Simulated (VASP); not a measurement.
# TaTiN (P4_2/mmc) in VASP: a series of runs

Runs on TaTiN. Level: PBE. Tasks: single point.

Everything below comes from runs of VASP 6.6.1. Logs are shortened: lines on timing, memory, paths and dates and some standing lists are left out, and cuts for length are marked.

## (1) The cell of the first run

It takes space group P4_2/mmc (No. 131, tetragonal). Conventional cell: a = 3.421 Å, b = 3.421 Å, c = 6.542 Å, α = 90.00°, β = 90.00°, γ = 90.00°. Within 3.1 Å of Ti (site symmetry -4m2) lie 4 N at 2.37 Å and 8 Ta at 2.92 Å. Ta (site symmetry mmm) has 2 N at 1.71 Å within 2.3 Å. Within 2.4 Å of N (site symmetry mmm) lie 2 Ta at 1.71 Å and 4 Ti at 2.37 Å.

The cell was generated, and may not be a known phase.

## (2) Single point, PBE, collinear spin

File INCAR:

```
PREC = Accurate ; ENCUT = 520
EDIFF = 1E-6 ; ISMEAR = 0
SIGMA = 0.1 ; LREAL = False
LASPH = True ; NELM = 150
ALGO = Fast ; ISIF = 2
LWAVE = False ; LCHARG = True
ISPIN = 2 ; MAGMOM = -1 1 0 0 0 0
LORBIT = 11 ; LMAXMIX = 4
GGA = PE ; LELF = True
LVHAR = True ; NBANDS = 41
```

File KPOINTS:

```
regular mesh
0
Gamma
  6 6 4
```

File POSCAR:

```
TaTiN
1.0
    3.4213702600      0.0000000000      0.0000000000
    0.0000000000      3.4213702600      0.0000000000
    0.0000000000      0.0000000000      6.5415704300
Ti Ta N
2 2 2
Direct
    0.0000000000      0.0000000000      0.7500000000
    0.0000000000      0.0000000000      0.2500000000
    0.5000000000      0.5000000000      0.0000000000
    0.5000000000      0.5000000000      0.5000000000
    0.5000000000      0.0000000000      0.5000000000
    0.0000000000      0.5000000000      0.0000000000
```

Potentials or basis: VASP PAW PBE potentials, release 64 (Ti_sv, Ta_pv, N).

Command:

```sh
$ cat potpaw_PBE.64/Ti_sv/POTCAR potpaw_PBE.64/Ta_pv/POTCAR potpaw_PBE.64/N/POTCAR > POTCAR
$ mpirun -np 1 vasp_std > vasp.out
```

OUTCAR:

```text
PREC = Accurate
   ENCUT = 520
   EDIFF = 1E-6
   ISMEAR = 0
   LREAL = False
   LASPH = True
   NELM = 150
   ISIF = 2
   ISPIN = 2
   LORBIT = 11
   GGA = PE

 ion  position               nearest neighbor table
   1  0.000  0.000  0.750-   3 2.92   4 2.92   3 2.92   4 2.92   3 2.92   4 2.92   3 2.92   4 2.92

   2  0.000  0.000  0.250-   3 2.92   4 2.92   3 2.92   4 2.92   3 2.92   4 2.92   3 2.92   4 2.92

   3  0.500  0.500  0.000-   6 1.71   6 1.71   1 2.92   1 2.92   2 2.92   1 2.92   2 2.92   2 2.92
                             1 2.92   2 2.92   4 3.27   4 3.27
   4  0.500  0.500  0.500-   5 1.71   5 1.71   1 2.92   1 2.92   2 2.92   2 2.92   1 2.92   2 2.92
                             1 2.92   2 2.92   3 3.27   3 3.27
   5  0.500  0.000  0.500-   4 1.71   4 1.71
   6  0.000  0.500  0.000-   3 1.71   3 1.71

  LATTYP: Found a simple tetragonal cell.
 ALAT       =     3.4213702600
 C/A-ratio  =     1.9119738388

  Lattice vectors:

 A1 = (   3.4213702600,   0.0000000000,   0.0000000000)
 A2 = (   0.0000000000,   3.4213702600,   0.0000000000)
 A3 = (   0.0000000000,   0.0000000000,   6.5415704300)

Analysis of symmetry for initial positions (statically):
=====================================================================
 Subroutine PRICEL returns:
 Original cell was already a primitive cell.

 Routine SETGRP: Setting up the symmetry group for a
 simple tetragonal supercell.

 Subroutine GETGRP returns: Found 16 space group operations
 (whereof  8 operations were pure point group operations)
 out of a pool of 16 trial point group operations.

The static configuration has the point symmetry D_2h.
 The point group associated with its full space group is D_4h.

Analysis of symmetry for dynamics (positions and initial velocities):
=====================================================================
 Subroutine PRICEL returns:
 Original cell was already a primitive cell.

 Routine SETGRP: Setting up the symmetry group for a
 simple tetragonal supercell.

 Subroutine GETGRP returns: Found 16 space group operations
 (whereof  8 operations were pure point group operations)
 out of a pool of 16 trial point group operations.

The dynamic configuration has the point symmetry D_2h.
 The point group associated with its full space group is D_4h.

Analysis of structural, dynamic, and magnetic symmetry:
=====================================================================
 Subroutine PRICEL returns:
 Original cell was already a primitive cell.

 Routine SETGRP: Setting up the symmetry group for a
 simple tetragonal supercell.

 Subroutine GETGRP returns: Found 16 space group operations
 (whereof  8 operations were pure point group operations)
 out of a pool of 16 trial point group operations.

The overall configuration has the point symmetry D_2h.
 The point group associated with its full space group is D_4h.

 Subroutine INISYM returns: Found 16 space group operations
 (whereof  8 operations are pure point group operations),
 and found     1 'primitive' translations

----------------------------------------------------------------------------------------

                                     Primitive cell

  volume of cell :      76.5741

  direct lattice vectors                    reciprocal lattice vectors
     3.421370260  0.000000000  0.000000000     0.292280555  0.000000000  0.000000000
     0.000000000  3.421370260  0.000000000     0.000000000  0.292280555  0.000000000
     0.000000000  0.000000000  6.541570430     0.000000000  0.000000000  0.152868491

  length of vectors
     3.421370260  3.421370260  6.541570430     0.292280555  0.292280555  0.152868491

  position of ions in fractional coordinates (direct lattice)
     0.000000000  0.000000000  0.750000000
     0.000000000  0.000000000  0.250000000
     0.500000000  0.500000000  0.000000000
     0.500000000  0.500000000  0.500000000
     0.500000000  0.000000000  0.500000000
     0.000000000  0.500000000  0.000000000

  ion indices of the primitive-cell ions
   primitive index   ion index
                 1           1
                 2           2
                 3           3
                 4           4
                 5           5
                 6           6

----------------------------------------------------------------------------------------

 KPOINTS: regular mesh

Automatic generation of k-mesh.
 Grid dimensions read from file:
 generate k-points for:    6    6    4

 Generating k-lattice:

  Cartesian coordinates                     Fractional coordinates (reciprocal lattice)
     0.048713426  0.000000000  0.000000000     0.166666667  0.000000000  0.000000000
     0.000000000  0.048713426  0.000000000     0.000000000  0.166666667  0.000000000
     0.000000000  0.000000000  0.038217123     0.000000000  0.000000000  0.250000000

  Length of vectors
     0.048713426  0.048713426  0.038217123

  Shift w.r.t. Gamma in fractional coordinates (k-lattice)
     0.000000000  0.000000000  0.000000000

 Subroutine IBZKPT returns following result:
 ===========================================

 Found     30 irreducible k-points:

 Following reciprocal coordinates:
            Coordinates               Weight
  0.000000  0.000000  0.000000      1.000000
  0.166667  0.000000  0.000000      4.000000
  0.333333  0.000000  0.000000      4.000000
  0.500000  0.000000  0.000000      2.000000
  0.166667  0.166667  0.000000      4.000000
  0.333333  0.166667  0.000000      8.000000
[... 16 lines left out ...]
  0.333333  0.000000  0.500000      4.000000
  0.500000  0.000000  0.500000      2.000000
 [... further k-points ...]
   k-points           NKPTS =     30   k-points in BZ     NKDIM =     30   number of bands    NBANDS=     41
   number of dos      NEDOS =    301   number of ions     NIONS =      6
   total plane-waves  NPLWV =  39200
   dimension x,y,z NGX =    28 NGY =   28 NGZ =   50
   dimension x,y,z NGXF=    56 NGYF=   56 NGZF=  100
   ions per type =               2   2   2
   NGX,Y,Z   is equivalent  to a cutoff of  13.61, 13.61, 12.71 a.u.
   NGXF,Y,Z  is equivalent  to a cutoff of  27.21, 27.21, 25.41 a.u.
 SYSTEM =  unknown system
   PREC   = accura    normal or accurate (medium, high low for compatibility)
   ISTART =      0    job   : 0-new  1-cont  2-samecut
   ICHARG =      2    charge: 1-file 2-atom 10-const
   ISPIN  =      2    spin polarized calculation?
   LNONCOLLINEAR =      F non collinear calculations
   LSORBIT =      F    spin-orbit coupling
   LASPH  =      T    aspherical Exc in radial PAW
   ENCUT  =  520.0 eV  38.22 Ry    6.18 a.u.   6.36  6.36 12.16*2*pi/ulx,y,z
   NELM   =    150;   NELMIN=  2; NELMDL= -5     # of ELM steps
   EDIFF  = 0.1E-05   stopping-criterion for ELM
   LREAL  =      F    real-space projection
   EDIFFG = 0.1E-04   stopping-criterion for IOM
   NSW    =      0    number of steps for IOM
   IBRION =     -1    ionic relax: 0-MD 1-quasi-New 2-CG
   NFREE  =      0    steps in history (QN), initial steepest desc. (CG)
   ISIF   =      2    stress and relaxation
   ISYM   =      2    0-nonsym 1-usesym 2-fastsym
   POTIM  = 0.5000    time-step for ionic-motion
   TEBEG  =    0.0;   TEEND  =   0.0 temperature during run
   PSTRESS=    0.0 pullay stress
   NELECT =      56.0000    total number of electrons
   NUPDOWN=      -1.0000    fix difference up-down
   EMIN   =  10.00;   EMAX   =-10.00  energy-range for DOS
   EFERMI =   0.00;   METHOD = LEGACY
   ISMEAR =     0;   SIGMA  =   0.10  broadening in eV -4-tet -1-fermi 0-gaus
   EFERMI_NEDOS =   21; number of points for ismear=-14 and -15
   IALGO  =     68    algorithm
   IMIX   =      4    mixing-type and parameters
     AMIX     =   0.40;   BMIX     =  1.00
     AMIX_MAG =   1.60;   BMIX_MAG =  1.00
  volume/ion in A,a.u.               =      12.76        86.12
  Fermi-wavevector in a.u.,A,eV,Ry     =   1.474948  2.787248 29.599098  2.175472
  Thomas-Fermi vector in A             =   2.589657
   LORBIT       =     11    0 simple, 1 ext, 2 COOP (PROOUT), +10 PAW based schemes
   GGA     = PE    functional components
   LHFCALC =     F    Hartree Fock is set to
   AEXX    =    0.0000 exact exchange contribution
   IVDW    =     0    specifies the selected vdW correction
   LEPSILON=     F    determine dielectric tensor
   LRPA    =     F    only Hartree local field effects (RPA)
 spin polarized calculation
 RMM-DIIS sequential band-by-band and
 Gauss-broadening in eV      SIGMA  =   0.10
  energy-cutoff  :      520.00
  volume of cell :       76.57
 maximum number of plane-waves:      2078
 NGX is ok and might be reduce to    28
   NGX = 13   NGY = 13   NGZ = 25

 number of electron      56.0000002 magnetization      -0.0000000

 number of electron      56.0000002 magnetization       0.0000000

 Free energy of the ion-electron system (eV)
  ---------------------------------------------------
  ext. energy  EPLUGINS =         0.00000000
  ---------------------------------------------------
  free energy    TOTEN  =       -52.43318265 eV

  energy without entropy =      -52.42277241  energy(sigma->0) =      -52.42797753

 E-fermi :   8.2662     XC(G=0): -12.5066

 val. band max:        8.2385236263   @ k =   0.0000   0.0000   0.2500
 cond. band min:       8.2824988744   @ k =   0.3333   0.0000   0.0000
 fundamental gap:      0.0439752481
 Fermi energy:         8.2661734496

 spin component 1

 k-point     1 :       0.0000    0.0000    0.0000
  band No.  band energies     occupation
      1     -48.8061      1.00000
      2     -48.7957      1.00000
      3     -26.6414      1.00000
      4     -26.6414      1.00000
      5     -25.5881      1.00000
      6     -25.5340      1.00000
[... 32 lines left out ...]
     39      12.2098      0.00000
     40      12.3871      0.00000

 k-point     2 :       0.1667    0.0000    0.0000
  band No.  band energies     occupation
      1     -48.8049      1.00000
      2     -48.7942      1.00000
      3     -26.7489      1.00000
      4     -26.6331      1.00000
      5     -25.6300      1.00000
      6     -25.5492      1.00000
[... 935 lines left out ...]
     39      11.7939      0.00000
     40      12.6388      0.00000

 k-point    24 :       0.5000    0.0000    0.5000
  band No.  band energies     occupation
      1     -48.7955      1.00000
      2     -48.7953      1.00000
      3     -27.0425      1.00000
      4     -26.6079      1.00000
      5     -25.6874      1.00000
      6     -25.5857      1.00000
[... 32 lines left out ...]
     39      12.4783      0.00000
     40      12.4893      0.00000

 [... further k-points ...]

 spin component 2

 k-point     1 :       0.0000    0.0000    0.0000
  band No.  band energies     occupation
      1     -48.8061      1.00000
      2     -48.7957      1.00000
      3     -26.6414      1.00000
      4     -26.6414      1.00000
      5     -25.5881      1.00000
      6     -25.5340      1.00000
[... 32 lines left out ...]
     39      12.2324      0.00000
     40      12.3469      0.00000

 k-point     2 :       0.1667    0.0000    0.0000
  band No.  band energies     occupation
      1     -48.8049      1.00000
      2     -48.7942      1.00000
      3     -26.7489      1.00000
      4     -26.6331      1.00000
      5     -25.6300      1.00000
      6     -25.5492      1.00000
[... 935 lines left out ...]
     39      11.7939      0.00000
     40      12.6384      0.00000

 k-point    24 :       0.5000    0.0000    0.5000
  band No.  band energies     occupation
      1     -48.7955      1.00000
      2     -48.7953      1.00000
      3     -27.0425      1.00000
      4     -26.6079      1.00000
      5     -25.6874      1.00000
      6     -25.5857      1.00000
[... 32 lines left out ...]
     39      12.4837      0.00000
     40      12.4990      0.00000

 [... further k-points ...]

 [bands above 40 left out]

------------------------ aborting loop because EDIFF is reached ----------------------------------------

  FORCE on cell =-STRESS in cart. coord.  units (eV):
  Direction    XX          YY          ZZ          XY          YZ          ZX
  --------------------------------------------------------------------------------------
  -------------------------------------------------------------------------------------
  Total       50.8225722     50.8225722     -2.0721519      0.0000000      0.0000000      0.0000000
  in kB     1063.3715834   1063.3715834    -43.3560783      0.0000000      0.0000000      0.0000000
  external PRESSURE =     694.4623628 kB  Pullay stress =       0.0000000 kB

 VOLUME and BASIS-vectors are now :
 -----------------------------------------------------------------------------
  energy-cutoff  :      520.00
  volume of cell :       76.57
      direct lattice vectors                 reciprocal lattice vectors
     3.421370260  0.000000000  0.000000000     0.292280555  0.000000000  0.000000000
     0.000000000  3.421370260  0.000000000     0.000000000  0.292280555  0.000000000
     0.000000000  0.000000000  6.541570430     0.000000000  0.000000000  0.152868491

 POSITION                                       TOTAL-FORCE (eV/Angst)
 -----------------------------------------------------------------------------------
      0.00000      0.00000      4.90618         0.000000      0.000000      0.000000
      0.00000      0.00000      1.63539        -0.000000      0.000000      0.000000
      1.71069      1.71069      0.00000        -0.000000     -0.000000     -0.000000
      1.71069      1.71069      3.27079        -0.000000     -0.000000     -0.000000
      1.71069      0.00000      3.27079        -0.000000     -0.000000     -0.000000
      0.00000      1.71069      0.00000        -0.000000     -0.000000     -0.000000
 -----------------------------------------------------------------------------------
    total drift:                                0.000000      0.000000      0.000000

  FREE ENERGIE OF THE ION-ELECTRON SYSTEM (eV)
  ---------------------------------------------------
  free  energy   TOTEN  =       -52.4331826539 eV

  energy  without entropy=      -52.4227724128  energy(sigma->0) =      -52.42797753

 total charge

# of ion       s       p       d       tot
------------------------------------------
    1        2.161   6.127   1.972  10.261
    2        2.161   6.127   1.972  10.261
    3        0.435   6.462   2.809   9.706
    4        0.435   6.462   2.809   9.706
    5        1.327   2.674   0.000   4.001
    6        1.327   2.674   0.000   4.001
--------------------------------------------------
tot          7.846  30.527   9.562  47.935

 magnetization (x)

# of ion       s       p       d       tot
------------------------------------------
    1       -0.000   0.000  -0.000  -0.000
    2        0.000  -0.000   0.000   0.000
    3        0.000   0.000   0.000   0.000
    4        0.000   0.000   0.000   0.000
    5        0.000   0.000   0.000   0.000
    6        0.000   0.000   0.000   0.000
--------------------------------------------------
tot          0.000   0.000   0.000   0.000
```

Run time: 14 min. Hardware: 1 thread of Oxide Virtual Turin-like, shared host; peak memory 0.28 GiB.

Results:

```yaml
Free_energy: -52.4332 eV
Pressure: 69.4 GPa
Band_gap_on_the_k_mesh: zero (filled and empty bands overlap)
Net_moment: 0.00 μB per cell
Valence_electrons_inside_the_program's_atomic_spheres: Ti 10.26; Ta 9.71; N 4.00
```

Caveat: the stress differs along the axes, from -4 to 106 GPa; spin-orbit coupling is left out, which moves the levels of the heavy elements.

(Continued in part 2 of 2.)

The gap in the log of VASP goes by the Fermi energy; the results here count the filled bands.